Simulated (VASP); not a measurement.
# I in VASP: further runs, part 2 of 2

VASP 6.6.1.

### Step 4. Electric field gradients, PBE

INCAR

```
SYSTEM = I
  ALGO = Normal
  EDIFF = 1E-8
  ENCUT = 400
  GGA = PE
  GGA_COMPAT = .False.
  ISIF = 2
  ISMEAR = -1
  LASPH = .True.
  LCHARG = .False.
  LEFG = .True.
  LREAL = .False.
  LWAVE = .False.
  NBANDS = 10
  NELM = 120
  PREC = Accurate
  SIGMA = 0.05
```

KPOINTS

```
k-points
0
Gamma
  10 10 10
  0 0 0
```

POSCAR

```
I
1.0
    3.4643880515      0.0000000000      0.0000000000
    0.0000000000      3.4643880515      0.0000000000
    0.0000000000      0.0000000000      3.4643880515
I
1
Direct
    0.0000000000      0.0000000000      0.0000000000
```

Potentials or basis: VASP PAW PBE potentials, release 64 (I).

Launch:

```bash
$ cat potpaw_PBE.64/I/POTCAR > POTCAR
$ mpirun -np 1 vasp_std > vasp.out
```

OUTCAR:

```text
SYSTEM = I
   EDIFF = 1E-8
   ENCUT = 400
   GGA = PE
   ISIF = 2
   ISMEAR = -1
   LASPH = .True.
   LREAL = .False.
   NELM = 120
   PREC = Accurate

 ion  position               nearest neighbor table
   1  0.000  0.000  0.000-

  LATTYP: Found a simple cubic cell.
 ALAT       =     3.4643880515

  Lattice vectors:

 A1 = (   3.4643880515,   0.0000000000,   0.0000000000)
[... 518 lines left out ...]
 -----------------------------------------------------------------------------------
    total drift:                               -0.000000      0.000000      0.000000

  FREE ENERGIE OF THE ION-ELECTRON SYSTEM (eV)
  ---------------------------------------------------
  free  energy   TOTEN  =        -1.1954527685 eV

  energy  without entropy=       -1.1823940909  energy(sigma->0) =       -1.18892343

 Electric field gradients (V/A^2)
---------------------------------------------------------------------
 ion       V_xx      V_yy      V_zz      V_xy      V_xz      V_yz
---------------------------------------------------------------------
   1      -0.000    -0.000    -0.000    -0.000     0.000    -0.000
---------------------------------------------------------------------

 Electric field gradients after diagonalization (V/A^2)
 (convention: |V_zz| > |V_xx| > |V_yy|)
----------------------------------------------------------------------
 ion       V_xx      V_yy      V_zz     asymmetry (V_yy - V_xx)/ V_zz
----------------------------------------------------------------------
   1      -0.000    -0.000    -0.000      -0.164
----------------------------------------------------------------------

           NMR quadrupolar parameters

 Cq : quadrupolar parameter    Cq=e*Q*V_zz/h
 eta: asymmetry parameters     (V_yy - V_xx)/ V_zz
 Q  : nuclear electric quadrupole moment in mb (millibarn)
----------------------------------------------------------------------
 ion       Cq(MHz)       eta       Q (mb)
----------------------------------------------------------------------
   1      -0.000      -0.164       1.000
----------------------------------------------------------------------
```

OSZICAR:

```text
N       E                     dE             d eps       ncg     rms          rms(c)
DAV:   1     0.176244900362E+02    0.17624E+02   -0.20862E+03  1120   0.386E+02
DAV:   2    -0.438747060984E+00   -0.18063E+02   -0.17670E+02  1384   0.749E+01
DAV:   3    -0.118538863272E+01   -0.74664E+00   -0.71534E+00  1380   0.151E+01
DAV:   4    -0.119264997662E+01   -0.72613E-02   -0.72585E-02  1394   0.190E+00
DAV:   5    -0.119276694607E+01   -0.11697E-03   -0.11697E-03  1438   0.221E-01    0.422E+00
DAV:   6    -0.119413026242E+01   -0.13633E-02   -0.10313E-03  1318   0.176E-01    0.257E+00
DAV:   7    -0.119542351078E+01   -0.12932E-02   -0.21702E-03  1214   0.261E-01    0.749E-02
DAV:   8    -0.119544614010E+01   -0.22629E-04   -0.79362E-05  1330   0.461E-02    0.201E-02
DAV:   9    -0.119545192003E+01   -0.57799E-05   -0.66270E-06  1280   0.140E-02    0.687E-03
DAV:  10    -0.119545219632E+01   -0.27629E-06   -0.12657E-06  1262   0.489E-03    0.378E-03
DAV:  11    -0.119545269083E+01   -0.49451E-06   -0.81725E-07  1216   0.496E-03    0.124E-03
DAV:  12    -0.119545276204E+01   -0.71214E-07   -0.49669E-08  1316   0.118E-03    0.343E-04
DAV:  13    -0.119545276852E+01   -0.64792E-08   -0.52980E-09  1212   0.359E-04
   1 F= -.11954528E+01 E0= -.11889234E+01  d E =-.130587E-01
```

Run time: 8.3 s. Hardware: 1 thread of Intel Xeon 8481C, shared host; peak memory 0.14 GiB.

What came out:

```
Free energy                             : -1.1955 eV
Pressure                                : 0.0 GPa
Band gap on the k mesh                  : zero (an odd number of electrons rules out a gap without spin polarisation)
Largest electric field gradient by atom : under 0.05 V/Å² on every atom
```

Levels at points of the mesh, in eV from the Fermi level:
| k point | band 1 | band 2 | band 3 | band 4 | band 5 | band 6 | band 7 | band 8 | band 9 |
| --- | --- | --- | --- | --- | --- | --- | --- | --- | --- |
| (0.00, 0.00, 0.00) | -13.44 | -0.14 | -0.14 | -0.14 | 5.45 | 6.60 | 6.60 | 15.73 | 15.73 |
| (0.50, 0.00, 0.00) | -12.63 | -4.55 | 0.51 | 0.51 | 7.87 | 7.88 | 9.51 | 10.47 | 10.47 |
| (0.50, 0.50, 0.00) | -11.84 | -3.64 | -3.64 | 1.11 | 3.88 | 9.39 | 11.74 | 11.74 | 12.37 |
| (0.50, 0.50, 0.50) | -11.06 | -2.84 | -2.84 | -2.84 | 5.61 | 5.61 | 5.61 | 8.75 | 19.68 |

Caveat: spin-orbit coupling is left out, which moves the levels of the heavy elements; an odd number of electrons without spin polarisation forces a metal; a magnetic or distorted state may lie lower.

### Step 5. Electric field gradients, PBE (x and y stretched by -3 %, z held)

INCAR

```
PREC     = Accurate       # precision mode
ENCUT    = 400            # plane-wave cutoff, eV
EDIFF    = 1E-8           # SCF threshold, eV
ISMEAR   = -1             # smearing method
SIGMA    = 0.05           # smearing width, eV
LREAL    = F              # projectors in reciprocal space
LASPH    = T              # aspherical terms in the spheres
NELM     = 120            # most SCF steps
ALGO     = Normal         # electronic algorithm
ISIF     = 2              # what is computed and relaxed
LWAVE    = F              # write WAVECAR
LCHARG   = F              # write CHGCAR
GGA      = PE             # functional
LEFG     = T            
NBANDS   = 10             # bands
GGA_COMPAT= F
```

KPOINTS

```
regular mesh
0
Gamma
  13 13 13
```

POSCAR

```
I
1.0
    3.3604564100      0.0000000000      0.0000000000
    0.0000000000      3.3604564100      0.0000000000
    0.0000000000      0.0000000000      3.4643880515
I
1
Direct
    0.0000000000      0.0000000000      0.0000000000
```

Potentials or basis: VASP PAW PBE potentials, release 64 (I).

Launch:

```bash
$ cat potpaw_PBE.64/I/POTCAR > POTCAR
$ mpirun -np 1 vasp_std > vasp.out
```

OUTCAR:

```text
PREC = Accurate
   ENCUT = 400
   EDIFF = 1E-8
   ISMEAR = -1
   LREAL = F
   LASPH = T
   NELM = 120
   ISIF = 2
   GGA = PE

 ion  position               nearest neighbor table
   1  0.000  0.000  0.000-

  LATTYP: Found a simple tetragonal cell.
 ALAT       =     3.3604564100
 C/A-ratio  =     1.0309278350

  Lattice vectors:

 A1 = (   3.3604564100,   0.0000000000,   0.0000000000)
 A2 = (   0.0000000000,   3.3604564100,   0.0000000000)
 A3 = (   0.0000000000,   0.0000000000,   3.4643880515)

Analysis of symmetry for initial positions (statically):
=====================================================================
 Subroutine PRICEL returns:
 Original cell was already a primitive cell.

 Routine SETGRP: Setting up the symmetry group for a
 simple tetragonal supercell.

 Subroutine GETGRP returns: Found 16 space group operations
 (whereof 16 operations were pure point group operations)
 out of a pool of 16 trial point group operations.

The static configuration has the point symmetry D_4h.

Analysis of symmetry for dynamics (positions and initial velocities):
=====================================================================
 Subroutine PRICEL returns:
 Original cell was already a primitive cell.

 Routine SETGRP: Setting up the symmetry group for a
 simple tetragonal supercell.

 Subroutine GETGRP returns: Found 16 space group operations
 (whereof 16 operations were pure point group operations)
 out of a pool of 16 trial point group operations.

The dynamic configuration has the point symmetry D_4h.

[... 157 lines left out ...]
      5       9.3958      0.00000
      6      10.3491      0.00000
      7      10.4244      0.00000
      8      19.8295      0.00000
      9      19.8295      0.00000
     10      20.3193      0.00000
[... 287 lines left out ...]
 k-point    24 :       0.3846    0.3077    0.0000
  band No.  band energies     occupation
      1      -8.4339      2.00000
      2      -0.0130      2.00000
      3       0.9912      2.00000
      4       4.6494      0.00000
      5       9.1978      0.00000
      6      12.2230      0.00000
      7      15.1627      0.00000
      8      16.0616      0.00000
      9      16.2661      0.00000
     10      16.8833      0.00000

 [... further k-points ...]

------------------------ aborting loop because EDIFF is reached ----------------------------------------

  FORCE on cell =-STRESS in cart. coord.  units (eV):
  Direction    XX          YY          ZZ          XY          YZ          ZX
  --------------------------------------------------------------------------------------
  -------------------------------------------------------------------------------------
  Total        0.1362877      0.1362877      0.8870894      0.0000000      0.0000000      0.0000000
  in kB        5.5814118      5.5814118     36.3291219      0.0000000      0.0000000      0.0000000
  external PRESSURE =      15.8306485 kB  Pullay stress =       0.0000000 kB

 VOLUME and BASIS-vectors are now :
 -----------------------------------------------------------------------------
  energy-cutoff  :      400.00
  volume of cell :       39.12
      direct lattice vectors                 reciprocal lattice vectors
     3.360456410  0.000000000  0.000000000     0.297578626  0.000000000  0.000000000
     0.000000000  3.360456410  0.000000000     0.000000000  0.297578626  0.000000000
     0.000000000  0.000000000  3.464388051     0.000000000  0.000000000  0.288651267

 POSITION                                       TOTAL-FORCE (eV/Angst)
 -----------------------------------------------------------------------------------
      0.00000      0.00000      0.00000         0.000000      0.000000      0.000000
 -----------------------------------------------------------------------------------
    total drift:                                0.000000      0.000000      0.000000

  FREE ENERGIE OF THE ION-ELECTRON SYSTEM (eV)
  ---------------------------------------------------
  free  energy   TOTEN  =        -1.2008551682 eV

  energy  without entropy=       -1.1912255877  energy(sigma->0) =       -1.19604038

 Electric field gradients (V/A^2)
---------------------------------------------------------------------
 ion       V_xx      V_yy      V_zz      V_xy      V_xz      V_yz
---------------------------------------------------------------------
   1     101.180   101.180  -202.361     0.000     0.000    -0.000
---------------------------------------------------------------------

 Electric field gradients after diagonalization (V/A^2)
 (convention: |V_zz| > |V_xx| > |V_yy|)
----------------------------------------------------------------------
 ion       V_xx      V_yy      V_zz     asymmetry (V_yy - V_xx)/ V_zz
----------------------------------------------------------------------
   1     101.180   101.180  -202.361       0.000
----------------------------------------------------------------------

           NMR quadrupolar parameters

 Cq : quadrupolar parameter    Cq=e*Q*V_zz/h
 eta: asymmetry parameters     (V_yy - V_xx)/ V_zz
 Q  : nuclear electric quadrupole moment in mb (millibarn)
----------------------------------------------------------------------
 ion       Cq(MHz)       eta       Q (mb)
----------------------------------------------------------------------
   1      -0.489       0.000       1.000
----------------------------------------------------------------------
```

It took 28 s on 1 thread of Intel Xeon 8481C, shared host; peak memory 0.17 GiB.

Results:

```yaml
Free_energy: -1.2009 eV
Pressure: 1.6 GPa
Band_gap_on_the_k_mesh: zero (an odd number of electrons rules out a gap without spin polarisation)
Largest_electric_field_gradient_by_atom: I -202.4 V/Å²
```

Levels at points of the mesh, in eV from the Fermi level:
| k point | band 1 | band 2 | band 3 | band 4 | band 5 | band 6 |
| --- | --- | --- | --- | --- | --- | --- |
| (0.00, 0.00, 0.00) | -13.84 | -0.46 | -0.02 | -0.02 | 5.46 | 6.41 |

Electric field gradients, principal values (V/Å²):
```tsv
atom	least	middle	greatest (by size)
1 I	101.180	101.180	-202.361
```

Caveat: the cell differs from its parent crystal (x and y stretched by -3 %, z held); without QUAD_EFG the Cq values of the log hold for a quadrupole moment of 1 mb, not for the nuclei; spin-orbit coupling is left out, which moves the levels of the heavy elements; an odd number of electrons without spin polarisation forces a metal; a magnetic or distorted state may lie lower.

### Step 6. Overview

| cell | k mesh | gap on the mesh (eV) | pressure (GPa) |
| --- | --- | --- | --- |
| a = 3.464 Å, 1 atom | 4 × 4 × 4 | none | -1.0 |
| a = 3.464 Å, 1 atom | 18 × 18 × 18 | none | -0.1 |
| a = 3.464 Å, 1 atom | 10 × 10 × 10 | none | 0.0 |
| a = 3.360, b = 3.360, c = 3.464 Å, 1 atom | 13 × 13 × 13 | none | 1.6 |

Alike in all rows: task electric field gradients; level PBE; potentials or basis VASP PAW PBE potentials, release 64 (I); no spin polarisation; cutoff (eV) 400; smearing fermi-dirac 0.05 eV.

Caveats: some runs use coarse meshes; spin-orbit coupling is left out, which moves the levels of the heavy elements; an odd number of electrons without spin polarisation forces a metal; a magnetic or distorted state may lie lower.

Absolute energies hang on the potentials; compare differences alone.
